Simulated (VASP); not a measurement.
# CO2 (P4_2/mnm) in VASP: notebook, part 2 of 2

VASP 6.6.1. Earlier steps stand in the parts before.

## (3) Relaxation of cell and atoms, r2SCAN+rVV10

This run uses another cell than the first one, of 15.71 Å³/atom.

Input file POSCAR:

```
CO2
1.0
    4.4266924568      0.0000000000      0.0000000000
    0.0000000000      4.4266924568      0.0000000000
    0.0000000000      0.0000000000      4.8089819819
C O
2 4
Direct
    0.5000000000      0.5000000000      0.5000000000
    0.0000000000      0.0000000000      0.0000000000
    0.3132524933      0.6867475067      0.5000000000
    0.6867475067      0.3132524933      0.5000000000
    0.1867475067      0.1867475067      0.0000000000
    0.8132524933      0.8132524933      0.0000000000
```

Input file INCAR.step1:

```
PREC     = Accurate       # precision mode
ENCUT    = 660            # plane-wave cutoff, eV
ISMEAR   = -1             # smearing method
SIGMA    = 0.02           # smearing width, eV
LREAL    = F              # projectors in reciprocal space
LASPH    = T              # aspherical terms in the spheres
NELM     = 120            # most SCF steps
GGA      = PE             # functional
ALGO     = Normal         # electronic algorithm
EDIFF    = 1E-5           # SCF threshold, eV
LWAVE    = T              # write WAVECAR
LCHARG   = F              # write CHGCAR
GGA_COMPAT= F            
IBRION   = 2              # ionic algorithm
ISIF     = 3              # what is computed and relaxed
EDIFFG   = -0.005         # ionic threshold
NELMIN   = 4            
NSW      = 100            # ionic steps
```

Input file INCAR.step2:

```
PREC     = Accurate       # precision mode
ENCUT    = 660            # plane-wave cutoff, eV
EDIFF    = 1E-7           # SCF threshold, eV
ISMEAR   = -1             # smearing method
SIGMA    = 0.02           # smearing width, eV
LREAL    = F              # projectors in reciprocal space
LASPH    = T              # aspherical terms in the spheres
NELM     = 120            # most SCF steps
ALGO     = Normal         # electronic algorithm
ISIF     = 3              # what is computed and relaxed
LWAVE    = F              # write WAVECAR
LCHARG   = F              # write CHGCAR
METAGGA  = R2SCAN         # meta-GGA
LMIXTAU  = T            
LUSE_VDW = T            
IVDW_NL  = 2            
BPARAM   = 11.95        
CPARAM   = 0.0093       
IBRION   = 2              # ionic algorithm
NSW      = 80             # ionic steps
EDIFFG   = -0.005         # ionic threshold
ISTART   = 1            
GGA_COMPAT= F            
NELMIN   = 4
```

Input file KPOINTS:

```
Automatic mesh
0
Gamma
  6 6 6
```

Potentials or basis: VASP PAW PBE potentials, release 64 (C, O).

Run with:

```console
cat potpaw_PBE.64/C/POTCAR potpaw_PBE.64/O/POTCAR > POTCAR
cp INCAR.step1 INCAR
mpirun -np 1 vasp_std > vasp.out
cp INCAR.step2 INCAR
mpirun -np 1 vasp_std > vasp.out
```

Run time: 73 min. Hardware: 1 thread of Intel Xeon 6975P-C (Granite Rapids), shared host; peak memory 0.52 GiB.

It converged, with:

```yaml
Free_energy: -50.4858 eV
Relaxed_volume: 13.11 Å³/atom
Relaxed_cell: a = 4.146 Å, b = 4.146 Å, c = 4.575 Å, α = 90.00°, β = 90.00°, γ = 90.00°
Space_group_after_relaxing_to_0.1_Å: P4_2/mnm (No. 136)
Energy_gained_by_relaxing: 15.1 meV/atom
Ionic_steps: 25
Pressure_after_relaxing: -0.1 GPa
Largest_force_after_relaxing: 0.004 eV/Å
Band_gap_on_the_k_mesh: 7.11 eV (least direct gap 7.66 eV)
```

Forces on the atoms (eV/Å):
```
C    0.000  0.000  0.000
C    0.000  0.000  0.000
O    0.003 -0.003  0.000
O   -0.003  0.003  0.000
O   -0.003 -0.003  0.000
O    0.003  0.003  0.000
```

Step by step:
```csv
step,energy change (eV),largest force (eV/Å),pressure (GPa),volume (Å³)
1,0.0000,0.1111,-1.72,94.23
2,0.0253,1.6155,2.93,91.95
3,-0.0037,0.3244,-0.56,93.63
4,-0.0153,0.3090,-0.55,92.33
5,-0.0464,0.2765,-0.40,88.49
6,-0.0843,0.2669,0.40,81.13
7,-0.0860,0.2662,1.01,77.95
8,0.0460,2.5275,-7.91,78.52
9,-0.0873,0.0066,0.15,78.00
10,-0.0873,0.0017,0.17,77.99
11,-0.0877,0.0019,0.13,78.18
12,-0.0886,0.0010,0.01,78.74
13,-0.0888,0.0013,-0.22,79.86
14,-0.0889,0.0001,-0.14,79.44
15,-0.0877,0.3062,0.82,79.31
16,-0.0890,0.0447,0.01,79.42
17,-0.0891,0.0422,0.00,79.38
18,-0.0895,0.0345,-0.01,79.28
19,-0.0902,0.0214,-0.03,79.06
20,-0.0907,0.0035,-0.03,78.62
21,-0.0907,0.0055,-0.02,78.67
22,-0.0907,0.0064,-0.03,78.68
23,-0.0906,0.0463,-0.18,78.65
24,-0.0907,0.0061,-0.07,78.68
25,-0.0907,0.0041,-0.05,78.65
```

Final structure:
```xyz
6
Lattice="4.1461 0.0000 0.0000 0.0000 4.1461 0.0000 0.0000 0.0000 4.5754" Properties=species:S:1:pos:R:3 pbc="T T T"
C     2.0730    2.0730    2.2877
C     0.0000    0.0000    0.0000
O     1.2478    2.8983    2.2877
O     2.8983    1.2478    2.2877
O     0.8252    0.8252    0.0000
O     3.3208    3.3208    0.0000
```

Levels at points of the mesh, in eV from the valence-band top:
| k point | band 12 | band 13 | band 14 | band 15 | band 16 | band 17 | band 18 | band 19 | band 20 |
| --- | --- | --- | --- | --- | --- | --- | --- | --- | --- |
| (0.00, 0.00, 0.00) | -3.48 | -1.62 | -0.63 | -0.55 | -0.55 | 7.11 | 7.96 | 8.42 | 8.42 |
| (0.50, 0.00, 0.00) | -3.94 | -0.62 | -0.62 | -0.55 | -0.55 | 8.68 | 8.68 | 8.83 | 8.83 |
| (0.50, 0.50, 0.00) | -4.07 | -0.78 | -0.78 | 0.00 | 0.00 | 8.88 | 8.88 | 9.00 | 9.00 |
| (0.00, 0.00, 0.50) | -3.90 | -1.15 | -1.15 | -0.55 | -0.55 | 8.51 | 8.51 | 8.60 | 8.60 |
| (0.50, 0.00, 0.50) | -3.62 | -1.05 | -1.05 | -0.30 | -0.30 | 8.52 | 8.52 | 9.13 | 9.13 |
| (0.50, 0.50, 0.50) | -3.90 | -0.57 | -0.57 | 0.00 | 0.00 | 8.22 | 8.22 | 9.01 | 9.01 |

Caveat: the volume moved by over 15 % at a fixed basis, so the end points are rough; the PAW data sets were made with another functional, which shifts forces and pressure a little. A k mesh can miss the band edges.

## (4) Single point, HF

Input file POSCAR:

```
CO2
1.0
    4.1925575246      0.0000000000      0.0000000000
    0.0000000000      4.1925575246      0.0000000000
    0.0000000000      0.0000000000      4.6051154204
C O
2 4
Direct
    0.5000000000      0.5000000000      0.5000000000
    0.0000000000      0.0000000000      0.0000000000
    0.3042678613      0.6957321387      0.5000000000
    0.6957321387      0.3042678613      0.5000000000
    0.1957321387      0.1957321387      0.0000000000
    0.8042678613      0.8042678613      0.0000000000
```

Input file INCAR.step1:

```
SYSTEM = CO2
ALGO = Normal
EDIFF = 1E-5
ENCUT = 520
GGA = PE
GGA_COMPAT = .False.
ISIF = 2
ISMEAR = 0
LASPH = .True.
LCHARG = .False.
LREAL = .False.
LWAVE = .True.
NBANDS = 25
NELM = 120
PREC = Accurate
SIGMA = 0.01
```

Input file INCAR.step2:

```
SYSTEM = CO2
AEXX = 1.0
AGGAC = 0.0
ALDAC = 0.0
ALGO = Normal
EDIFF = 1E-6
ENCUT = 520
GGA = PE
GGA_COMPAT = .False.
ISIF = 2
ISMEAR = 0
ISTART = 1
LASPH = .True.
LCHARG = .False.
LHFCALC = .True.
LREAL = .False.
LWAVE = .False.
NBANDS = 25
NELM = 120
PREC = Accurate
PRECFOCK = Normal
SIGMA = 0.01
```

Input file KPOINTS:

```
k-points
0
Gamma
  4 4 4
  0 0 0
```

Potentials or basis: VASP PAW PBE potentials, release 64 (C, O).

Run with:

```console
cat potpaw_PBE.64/C/POTCAR potpaw_PBE.64/O/POTCAR > POTCAR
cp INCAR.step1 INCAR
mpirun -np 1 vasp_std > vasp.out
cp INCAR.step2 INCAR
mpirun -np 1 vasp_std > vasp.out
```

OUTCAR:

```text
SYSTEM = CO2
   AEXX = 1.0
   EDIFF = 1E-6
   ENCUT = 520
   GGA = PE
   ISIF = 2
   ISMEAR = 0
   ISTART = 1
   LASPH = .True.
   LHFCALC = .True.
   LREAL = .False.
   NELM = 120
   PREC = Accurate
   PRECFOCK = Normal

 ion  position               nearest neighbor table
   1  0.500  0.500  0.500-   3 1.16   4 1.16
   2  0.000  0.000  0.000-   5 1.16   6 1.16
   3  0.304  0.696  0.500-   1 1.16
   4  0.696  0.304  0.500-   1 1.16
   5  0.196  0.196  0.000-   2 1.16
   6  0.804  0.804  0.000-   2 1.16

  LATTYP: Found a simple tetragonal cell.
 ALAT       =     4.1925575246
 C/A-ratio  =     1.0984024413

  Lattice vectors:

 A1 = (   4.1925575246,   0.0000000000,   0.0000000000)
 A2 = (   0.0000000000,   4.1925575246,   0.0000000000)
 A3 = (   0.0000000000,   0.0000000000,   4.6051154204)

Analysis of symmetry for initial positions (statically):
=====================================================================
 Subroutine PRICEL returns:
 Original cell was already a primitive cell.

 Routine SETGRP: Setting up the symmetry group for a
 simple tetragonal supercell.

 Subroutine GETGRP returns: Found 16 space group operations
 (whereof  8 operations were pure point group operations)
 out of a pool of 16 trial point group operations.

The static configuration has the point symmetry D_2h.
 The point group associated with its full space group is D_4h.

Analysis of symmetry for dynamics (positions and initial velocities):
=====================================================================
 Subroutine PRICEL returns:
 Original cell was already a primitive cell.

 Routine SETGRP: Setting up the symmetry group for a
 simple tetragonal supercell.

 Subroutine GETGRP returns: Found 16 space group operations
 (whereof  8 operations were pure point group operations)
 out of a pool of 16 trial point group operations.

The dynamic configuration has the point symmetry D_2h.
 The point group associated with its full space group is D_4h.

 Subroutine INISYM returns: Found 16 space group operations
 (whereof  8 operations are pure point group operations),
 and found     1 'primitive' translations

----------------------------------------------------------------------------------------

                                     Primitive cell

  volume of cell :      80.9466

  direct lattice vectors                    reciprocal lattice vectors
     4.192557525  0.000000000  0.000000000     0.238517896  0.000000000  0.000000000
     0.000000000  4.192557525  0.000000000     0.000000000  0.238517896  0.000000000
     0.000000000  0.000000000  4.605115420     0.000000000  0.000000000  0.217149823

  length of vectors
     4.192557525  4.192557525  4.605115420     0.238517896  0.238517896  0.217149823

  position of ions in fractional coordinates (direct lattice)
     0.500000000  0.500000000  0.500000000
     0.000000000  0.000000000  0.000000000
     0.304267861  0.695732139  0.500000000
     0.695732139  0.304267861  0.500000000
     0.195732139  0.195732139  0.000000000
     0.804267861  0.804267861  0.000000000

  ion indices of the primitive-cell ions
   primitive index   ion index
[... 53 lines left out ...]
   k-points           NKPTS =     18   k-points in BZ     NKDIM =     64   number of bands    NBANDS=     25
   number of dos      NEDOS =    301   number of ions     NIONS =      6
   total plane-waves  NPLWV =  36864
   dimension x,y,z NGX =    32 NGY =   32 NGZ =   36
   dimension x,y,z NGXF=    64 NGYF=   64 NGZF=   72
   ions per type =               2   4
   NGX,Y,Z   is equivalent  to a cutoff of  12.69, 12.69, 13.00 a.u.
   NGXF,Y,Z  is equivalent  to a cutoff of  25.38, 25.38, 25.99 a.u.
 SYSTEM =  CO2
   PREC   = accura    normal or accurate (medium, high low for compatibility)
   ISTART =      1    job   : 0-new  1-cont  2-samecut
   ICHARG =      0    charge: 1-file 2-atom 10-const
   ISPIN  =      1    spin polarized calculation?
   LNONCOLLINEAR =      F non collinear calculations
   LSORBIT =      F    spin-orbit coupling
   LASPH  =      T    aspherical Exc in radial PAW
   ENCUT  =  520.0 eV  38.22 Ry    6.18 a.u.   7.80  7.80  8.56*2*pi/ulx,y,z
   NELM   =    120;   NELMIN=  2; NELMDL=  0     # of ELM steps
   EDIFF  = 0.1E-05   stopping-criterion for ELM
   LREAL  =      F    real-space projection
   EDIFFG = 0.1E-04   stopping-criterion for IOM
   NSW    =      0    number of steps for IOM
   IBRION =     -1    ionic relax: 0-MD 1-quasi-New 2-CG
   NFREE  =      0    steps in history (QN), initial steepest desc. (CG)
   ISIF   =      2    stress and relaxation
   ISYM   =      3    0-nonsym 1-usesym 2-fastsym
   POTIM  = 0.5000    time-step for ionic-motion
   TEBEG  =    0.0;   TEEND  =   0.0 temperature during run
   PSTRESS=    0.0 pullay stress
   NELECT =      32.0000    total number of electrons
   NUPDOWN=      -1.0000    fix difference up-down
   EMIN   =  10.00;   EMAX   =-10.00  energy-range for DOS
   EFERMI =   0.00;   METHOD = LEGACY
   ISMEAR =     0;   SIGMA  =   0.01  broadening in eV -4-tet -1-fermi 0-gaus
   EFERMI_NEDOS =   21; number of points for ismear=-14 and -15
   IALGO  =     38    algorithm
   IMIX   =      1    mixing-type and parameters
     AMIX     =   0.40;   BMIX     =  1.00
     AMIX_MAG =   1.60;   BMIX_MAG =  1.00
  volume/ion in A,a.u.               =      13.49        91.04
  Fermi-wavevector in a.u.,A,eV,Ry     =   1.201504  2.270514 19.641539  1.443612
  Thomas-Fermi vector in A             =   2.337311
   LORBIT       =      0    0 simple, 1 ext, 2 COOP (PROOUT), +10 PAW based schemes
   GGA     = PE    functional components
   LHFCALC =     T    Hartree Fock is set to
   PRECFOCK=normal    Normal, Fast or Accurate (Low or Medium for compatibility)
   ENCUT4O =  -1.0   cutoff for four orbital integrals eV
   NKREDX  =     1    reduce k-point grid by
   NKREDY  =     1    reduce k-point grid by
   NKREDZ  =     1    reduce k-point grid by
   AEXX    =    1.0000 exact exchange contribution
   HFSCREEN=    0.0000 screening length (either q_TF or 0.3 A-1)
   HFSCREENC=   0.0000 screening length for correlation (either q_TF or 0.3 A-1)
   ENCUTFOCK=  -1.0 apply spherical cutoff to Coloumb kernel
   IVDW    =     0    specifies the selected vdW correction
   LEPSILON=     F    determine dielectric tensor
   LRPA    =     F    only Hartree local field effects (RPA)
 non-spin polarized calculation
 Gauss-broadening in eV      SIGMA  =   0.01
  energy-cutoff  :      520.00
  volume of cell :       80.95
 maximum number of plane-waves:      2192
 NGX is ok and might be reduce to    32

 number of electron      32.0000016 magnetization

 Free energy of the ion-electron system (eV)
  ---------------------------------------------------
  ext. energy  EPLUGINS =         0.00000000
  ---------------------------------------------------
  free energy    TOTEN  =       -98.19733201 eV

  energy without entropy =      -98.19733201  energy(sigma->0) =      -98.19733201

 E-fermi :  -8.2701     XC(G=0):   0.0000

 val. band max:       -8.4646426673   @ k =   0.5000   0.5000   0.5000
 cond. band min:       8.3776717839   @ k =   0.0000   0.0000   0.0000
 fundamental gap:     16.8423144512
 Fermi energy:        -8.2701234497

 k-point     1 :       0.0000    0.0000    0.0000
  band No.  band energies     occupation
      1     -36.3239      2.00000
      2     -35.8943      2.00000
      3     -34.5438      2.00000
      4     -34.5438      2.00000
      5     -16.4577      2.00000
      6     -15.9745      2.00000
[... 493 lines left out ...]
     24      15.4196      0.00000
     25      16.3821      0.00000

------------------------ aborting loop because EDIFF is reached ----------------------------------------

  FORCE on cell =-STRESS in cart. coord.  units (eV):
  Direction    XX          YY          ZZ          XY          YZ          ZX
  --------------------------------------------------------------------------------------
  -------------------------------------------------------------------------------------
  Total       -4.1685352     -4.1685352      1.3237090      0.0000000      0.0000000      0.0000000
  in kB      -82.5078882    -82.5078882     26.2001945      0.0000000      0.0000000      0.0000000
  external PRESSURE =     -46.2718606 kB  Pullay stress =       0.0000000 kB

 VOLUME and BASIS-vectors are now :
 -----------------------------------------------------------------------------
  energy-cutoff  :      520.00
  volume of cell :       80.95
      direct lattice vectors                 reciprocal lattice vectors
     4.192557525  0.000000000  0.000000000     0.238517896  0.000000000  0.000000000
     0.000000000  4.192557525  0.000000000     0.000000000  0.238517896  0.000000000
     0.000000000  0.000000000  4.605115420     0.000000000  0.000000000  0.217149823

 POSITION                                       TOTAL-FORCE (eV/Angst)
 -----------------------------------------------------------------------------------
      2.09628      2.09628      2.30256         0.000000      0.000000      0.000000
      0.00000      0.00000      0.00000         0.000000      0.000000      0.000000
      1.27566      2.91690      2.30256         1.672652     -1.672652     -0.000000
      2.91690      1.27566      2.30256        -1.672652      1.672652      0.000000
      0.82062      0.82062      0.00000        -1.672652     -1.672652     -0.000000
      3.37194      3.37194      0.00000         1.672652      1.672652      0.000000
 -----------------------------------------------------------------------------------
    total drift:                                0.000001      0.000000     -0.000006

  FREE ENERGIE OF THE ION-ELECTRON SYSTEM (eV)
  ---------------------------------------------------
  free  energy   TOTEN  =       -98.1973320078 eV

  energy  without entropy=      -98.1973320078  energy(sigma->0) =      -98.19733201
```

It took 2 h on 1 thread of Oxide Virtual Turin-like, shared host; peak memory 0.19 GiB.

Results:

| Item | Value |
| --- | --- |
| Free energy | -98.1973 eV |
| Pressure | -4.6 GPa |
| Largest force | 2.365 eV/Å |
| Band gap on the k mesh | 16.84 eV (least direct gap 17.48 eV) |

Forces in eV/Å, atoms in the order of the input:
```
C    0.000  0.000  0.000
C    0.000  0.000  0.000
O    1.673 -1.673  0.000
O   -1.673  1.673  0.000
O   -1.673 -1.673  0.000
O    1.673  1.673  0.000
```

Stress tensor (GPa, compression positive):
```
-8.25  0.00  0.00
 0.00 -8.25  0.00
 0.00  0.00  2.62
```

Caveat: the stress differs along the axes, from -8 to 3 GPa; the PAW data sets were made with another functional, which shifts forces and pressure a little. A k mesh can miss the band edges.

## (5) Single point, HSE06

POSCAR is that of step 4.

Input file INCAR.step1:

```
PREC = Accurate ; ENCUT = 520
EDIFF = 1E-5 ; ISMEAR = 0
SIGMA = 0.01 ; LREAL = F
LASPH = T ; NELM = 120
ALGO = Normal ; ISIF = 2
LWAVE = T ; LCHARG = F
GGA = PE ; NBANDS = 25
GGA_COMPAT = F
```

Input file INCAR.step2:

```
PREC = Accurate ; ENCUT = 520
EDIFF = 1E-6 ; ISMEAR = 0
SIGMA = 0.01 ; LREAL = F
LASPH = T ; NELM = 120
ALGO = Normal ; ISIF = 2
LWAVE = F ; LCHARG = F
GGA = PE ; LHFCALC = T
HFSCREEN = 0.2079 ; PRECFOCK = Normal
ISTART = 1 ; NBANDS = 25
GGA_COMPAT = F
```

Input file KPOINTS:

```
Automatic mesh
0
Gamma
  4 4 4
```

Run with:

```console
cat potpaw_PBE.64/C/POTCAR potpaw_PBE.64/O/POTCAR > POTCAR
cp INCAR.step1 INCAR
mpirun -np 1 vasp_std > vasp.out
cp INCAR.step2 INCAR
mpirun -np 1 vasp_std > vasp.out
```

Run time: 45 min. Hardware: 1 thread of AMD EPYC 9755, shared host; peak memory 0.29 GiB.

It converged, with:

* Free energy: -56.7493 eV
* Pressure: 2.0 GPa
* Largest force: 0.072 eV/Å
* Band gap on the k mesh: 8.40 eV (least direct gap 8.93 eV)

Forces in eV/Å, atoms in the order of the input:
```
C    0.000  0.000  0.000
C    0.000  0.000  0.000
O   -0.051  0.051  0.000
O    0.051 -0.051  0.000
O    0.051  0.051  0.000
O   -0.051 -0.051  0.000
```

Stress tensor (GPa, compression positive):
```
2.12 0.00 0.00
0.00 2.12 0.00
0.00 0.00 1.76
```

Levels at points of the mesh, in eV from the valence-band top:
```tsv
k point	band 12	band 13	band 14	band 15	band 16	band 17	band 18	band 19	band 20	band 21
(0.00, 0.00, 0.00)	-3.77	-1.58	-0.60	-0.53	-0.53	8.40	9.49	9.98	9.98	11.42
(0.50, 0.00, 0.00)	-4.20	-0.59	-0.59	-0.53	-0.53	10.20	10.20	10.35	10.35	11.40
(0.50, 0.50, 0.00)	-4.30	-0.74	-0.74	0.00	0.00	10.40	10.40	10.52	10.52	11.95
(0.00, 0.00, 0.50)	-4.18	-1.11	-1.11	-0.52	-0.52	9.91	9.91	10.16	10.16	10.94
(0.50, 0.00, 0.50)	-3.89	-1.00	-1.00	-0.28	-0.28	10.05	10.05	10.66	10.66	12.00
(0.50, 0.50, 0.50)	-4.17	-0.56	-0.56	0.00	0.00	9.72	9.72	10.52	10.52	13.76
```

Caveat: this functional lacks dispersion, which holds the molecules together, so the pressure and a relaxed volume are unreliable; the PAW data sets were made with another functional, which shifts forces and pressure a little.

## (6) The runs side by side

```tsv
task	level	cell	k mesh	cutoff (eV)	smearing	grid for exact exchange (PRECFOCK)	share of exact exchange	screening parameter	gap on the mesh (eV)	pressure (GPa)	largest force (eV/Å)
single point	PBE0	a = 4.193, b = 4.193, c = 4.605 Å, 6 atoms, atomic positions A	4 × 4 × 4	520	gaussian 0.01 eV	Normal	0.25	-	9.19	1.9	0.06
relaxation of cell and atoms	r2SCAN+rVV10	relaxed from a = 4.427, b = 4.427, c = 4.809 Å, 6 atoms, atomic positions B	6 × 6 × 6	660	fermi-dirac 0.02 eV	-	-	-	7.11	-0.1	-
single point	HF	a = 4.193, b = 4.193, c = 4.605 Å, 6 atoms, atomic positions A	4 × 4 × 4	520	gaussian 0.01 eV	Normal	1	-	16.84	-4.6	2.37
single point	HSE06	a = 4.193, b = 4.193, c = 4.605 Å, 6 atoms, atomic positions A	4 × 4 × 4	520	gaussian 0.01 eV	Normal	0.25	0.2079 1/Å	8.40	2.0	0.07
```

Alike in all rows: potentials or basis VASP PAW PBE potentials, release 64 (C, O); no spin polarisation.

On the cell as given the gap runs from 8.40 eV (HSE06) to 16.84 eV (HF). The pressure there spans -4.6 GPa (HF) to 2.0 GPa (HSE06); a positive pressure means that this level wants a larger cell, a negative one a smaller.

Caveats: the PAW data sets were made with another functional, which shifts forces and pressure a little; this functional lacks dispersion, which holds the molecules together, so the pressure and a relaxed volume are unreliable (at least some runs); the volume moved by over 15 % at a fixed basis, so the end points are rough (at least some runs); the stress differs along the axes, from -8 to 3 GPa (at least some runs).

Absolute energies hang on the potentials; compare differences alone.
